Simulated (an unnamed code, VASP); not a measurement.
# One calculation of KNaBO3, two programs

File INCAR:

```
ALGO     = Normal         # electronic algorithm
EDIFF    = 1E-6           # SCF threshold, eV
ENCUT    = 600            # plane-wave cutoff, eV
GGA      = PE             # functional
GGA_COMPAT= False        
ISIF     = 2              # what is computed and relaxed
ISMEAR   = 1              # smearing method
LASPH    = True           # aspherical terms in the spheres
LCHARG   = False          # write CHGCAR
LREAL    = False          # projectors in reciprocal space
LWAVE    = False          # write WAVECAR
NBANDS   = 49             # bands
NELM     = 120            # most SCF steps
PREC     = Accurate       # precision mode
SIGMA    = 0.1249         # smearing width, eV
```

File KPOINTS:

```
k-points
0
Gamma
  5 5 4
```

File POSCAR:

```
KNaBO3
1.0
    4.8302890000      2.8094590000      0.0000000000
    4.8302890000     -2.8094590000      0.0000000000
    0.9703520000      0.0000000000     -6.1613500000
B O K Na
2 6 2 2
Direct
    0.8321000000      0.8321000000      0.7574000000
    0.1679000000      0.1679000000      0.2426000000
    0.7022000000      0.7022000000      0.6795000000
    0.2978000000      0.2978000000      0.3205000000
    0.6854000000      0.1102000000      0.7904000000
    0.8898000000      0.3146000000      0.2096000000
    0.3146000000      0.8898000000      0.2096000000
    0.1102000000      0.6854000000      0.7904000000
    0.1665500000      0.1665500000      0.7566500000
    0.8334500000      0.8334500000      0.2433500000
    0.5000000000      0.5000000000      0.0000000000
    0.5000000000      0.5000000000      0.5000000000
```

Input for the unnamed code:

```yaml
crystal:
  lattice:
    - [4.830289, 2.809459, 0.0]
    - [4.830289, -2.809459, 0.0]
    - [0.970352, 0.0, -6.16135]
  atoms:
    - { symbol: B, position: [0.8321, 0.8321, 0.7574] }
    - { symbol: B, position: [0.1679, 0.1679, 0.2426] }
    - { symbol: O, position: [0.7022, 0.7022, 0.6795] }
    - { symbol: O, position: [0.2978, 0.2978, 0.3205] }
    - { symbol: K, position: [0.16655, 0.16655, 0.75665] }
    - { symbol: K, position: [0.83345, 0.83345, 0.24335] }
    - { symbol: O, position: [0.6854, 0.1102, 0.7904] }
    - { symbol: O, position: [0.8898, 0.3146, 0.2096] }
    - { symbol: O, position: [0.3146, 0.8898, 0.2096] }
    - { symbol: O, position: [0.1102, 0.6854, 0.7904] }
    - { symbol: Na, position: [0.5, 0.5, 0.0] }
    - { symbol: Na, position: [0.5, 0.5, 0.5] }
  symmetry: { tolerance: 0.0003 }
kpoints:
  mp_grid: { grid: [5, 5, 4], shift: [0, 0, 0] }
  band_path:
    path:
      - [0.0, 0.0, 0.0]
      - [0.33667216, -0.33667216, 0.0]
      - [-0.33667216, -0.66332784, 0.0]
      - [-0.5, -0.5, 0.0]
      - [0.0, 0.0, 0.0]
      - [-0.5, -0.5, -0.5]
      - [-0.31578787, -0.68421213, -0.5]
      - [0.31578787, -0.31578787, -0.5]
      - [0.0, 0.0, -0.5]
      - [0.0, 0.0, 0.0]
      - [0.0, -0.5, -0.5]
    npoints: 6
magnetization:
  spin_polarized: false
scf:
  occupations: { method: methfessel_paxton, width: 0.1249 }
  lower_state_search: "off"
  max_iter: 200
hamiltonian:
  pseudopotentials: { kind: paw }
  xc: pbe
basis:
  ecutwfc: 420
  fft_grid_basis: typed
output:
  forces: true
  stress: true
  eigenvalues: true
  bader: true
  populations: true
  elf: true
  write_potential: true
  volumetric_format: npy
  dos:
    e_range: [-12, 8]
    de: 0.05
    projected: { site_lists: { B: [B], K: [K], Na: [Na], O: [O] } }
checkpoint:
  read: saved_state
```

Alike in both runs: task single point; functional PBE; k mesh 5 × 5 × 4; occupations methfessel-paxton of order 1, width 0.1249 eV; no spin polarisation.

```csv
,VASP,unnamed code
version,VASP 6.6.1,unnamed code
potentials or method,"VASP PAW PBE potentials, release 64 (B, O, K_sv, Na_pv)",PAW plane waves
plane-wave cutoff (eV),600,420
valence electrons in the cell,74,78
```

|  | VASP | unnamed code | unnamed code less VASP |
| --- | --- | --- | --- |
| pressure (GPa) | -1.4 | -1.5 | -0.07 |
| rms of the force components (eV/Å) | 0.446 | 0.470 | +0.0237 |

The functional is the same, so the differences come from potentials, cutoffs and numerics. VASP's potentials hold 74 valence electrons a cell and the unnamed code's 78, so a difference there can come from the potentials and not from the codes.
